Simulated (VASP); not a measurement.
A run of VASP 6.6.1 is set up as follows.

INCAR

```
SYSTEM = MoSeS
  PREC = Accurate
  ENCUT = 400
  EDIFF = 1E-6
  ISMEAR = 0
  SIGMA = 0.04
  LREAL = .False.
  LASPH = .True.
  NELM = 120
  ALGO = Normal
  ISIF = 2
  LWAVE = .False.
  LCHARG = .False.
  LDIPOL = .True.
  IDIPOL = 3
  DIPOL = 0.5 0.5 0.611
  GGA = CA
  NBANDS = 49
  GGA_COMPAT = .False.
  NELMDL = -8
```

File KPOINTS:

```
Automatic mesh
0
Gamma
  9 9 1
  0 0 0
```

File POSCAR:

```
MoSeS
1.0
    0.0000000000      5.5102133026      0.0000000000
   -4.7719847003     -2.7551066513      0.0000000000
    0.0000000000      0.0000000000     24.1254729214
S Mo Se
3 3 3
Direct
    0.5000000000      0.0000000000      0.5424568282
    0.1666666667      0.3333333333      0.5401333478
    0.8333333333      0.6666666667      0.5486059420
    0.8325872950      0.3308591812      0.6090584132
    0.4982718862      0.6674127050      0.6090584132
    0.1691408188      0.0017281138      0.6090584132
    0.5000000000      0.0000000000      0.6794281671
    0.1666666667      0.3333333333      0.6791371330
    0.8333333333      0.6666666667      0.6788347050
```

Potentials or basis: VASP PAW LDA potentials, release 64 (S, Mo_sv, Se).

The run is started by

```console
$ cat potpaw_LDA.64/S/POTCAR potpaw_LDA.64/Mo_sv/POTCAR potpaw_LDA.64/Se/POTCAR > POTCAR
$ mpirun -np 1 vasp_std > vasp.out
```

Q: What does it give for the band gap on the k mesh?

A: 1.68 eV.

Q: What does it give for the largest force?

A: 1.818 eV/Å.

Forces on the atoms (eV/Å):
```
S    0.000  0.000  1.194
S    0.000  0.000  1.818
S    0.000  0.000 -0.497
Mo   0.238  0.316 -0.829
Mo   0.154 -0.364 -0.829
Mo  -0.392  0.048 -0.829
Se   0.000  0.000 -0.047
Se   0.000  0.000 -0.072
Se   0.000  0.000  0.092
```

Cost: the LDA single point behind this (9 atoms in its input) took 19 min on one MPI rank of AMD EPYC 7R13. The host was shared with other jobs, which can slow a run.
